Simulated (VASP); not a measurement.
A run of VASP 6.6.1 is set up as follows.

INCAR

```
PREC     = Accurate       # precision mode
ENCUT    = 500            # plane-wave cutoff, eV
EDIFF    = 1E-6           # SCF threshold, eV
ISMEAR   = 0              # smearing method
SIGMA    = 0.2            # smearing width, eV
LREAL    = F              # projectors in reciprocal space
LASPH    = T              # aspherical terms in the spheres
NELM     = 120            # most SCF steps
ALGO     = Normal         # electronic algorithm
ISIF     = 2              # what is computed and relaxed
LWAVE    = F              # write WAVECAR
LCHARG   = F              # write CHGCAR
GGA      = PE             # functional
NBANDS   = 31             # bands
GGA_COMPAT= F
```

KPOINTS

```
Automatic mesh
0
Gamma
  4 4 2
```

POSCAR

```
SnGeTe3
1.0
    5.4282671837      0.0000000000      0.0000000000
   -2.7141335918      4.7010172796      0.0000000000
    0.0000000000      0.0000000000      6.3986236268
Sn Ge Te
1 1 3
Direct
    0.3333333333      0.6666666667      0.0000000000
    0.0000000000      0.0000000000      0.0000000000
    0.3333333333      0.6666666667      0.5000000000
    0.6666666667      0.3333333333      0.0000000000
    0.6666666667      0.3333333333      0.5000000000
```

Potentials or basis: VASP PAW PBE potentials, release 64 (Sn_d, Ge_d, Te).

Launch:

```console
$ cat potpaw_PBE.64/Sn_d/POTCAR potpaw_PBE.64/Ge_d/POTCAR potpaw_PBE.64/Te/POTCAR > POTCAR
$ mpirun -np 1 vasp_std > vasp.out
```

(1) Predict the band gap on the k mesh.

(2) Predict the pressure.

## Answers

(1) zero (bands 23 and 24 overlap by 0.44 eV).

(2) -0.1 GPa.

Caveat: the k points lie up to 0.49 Å⁻¹ apart; semilocal functionals underestimate gaps, and a narrow one can read as zero; spin-orbit coupling is left out, which moves the levels of the heavy elements.

Time and hardware: the PBE single point behind this (5 atoms in its input) needed 42 s of wall time on one MPI rank of Intel Xeon 8481C. The host was shared with other jobs, which can slow a run.
